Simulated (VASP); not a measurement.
Crystal: GePt3.

```
Ge Pt
1.0
     5.14597    0.00000    0.00000
     0.00000    5.14597    0.00000
     0.00000    0.00000    5.14597
Ge Pt
2 6
Direct
  0.00000 0.00000 0.00000
  0.50000 0.50000 0.50000
  0.25000 0.00000 0.50000
  0.50000 0.75000 0.00000
  0.75000 0.00000 0.50000
  0.50000 0.25000 0.00000
  0.00000 0.50000 0.75000
  0.00000 0.50000 0.25000
```

Base run:

| Quantity | Value |
| --- | --- |
| Program | VASP 6.6.1 |
| Functional | LDA |
| Potentials or basis | VASP PAW LDA potentials, release 64 (Ge_d, Pt) |
| Cutoff | 500 eV |
| k mesh | 4 × 4 × 4 |
| Occupations | fermi-dirac, width 0.1 eV |
| Spin | no spin polarisation |

Its results: band gap on the k mesh zero (bands 44 and 45 overlap by 0.64 eV); pressure -16.5 GPa.

The run is repeated on the same cell with these changes: functional from LDA to PBE; potentials or basis from VASP PAW LDA potentials, release 64 (Ge_d, Pt) to VASP PAW PBE potentials, release 64 (Ge_d, Pt). What comes out?

Band gap on the k mesh zero (bands 44 and 45 overlap by 0.64 eV); pressure -6.2 GPa.

Caveats: the cell stands under tension; spin-orbit coupling is left out, which moves the levels of the heavy elements.

Wall times with 8 atoms in the input: LDA single point, 65 s; PBE single point, 66 s. They ran on one MPI rank of AMD EPYC (Zen 3). Launch command: `mpirun -np 1 vasp_std > vasp.out`. This isn't a like-for-like benchmark. The hosts were shared with other jobs.
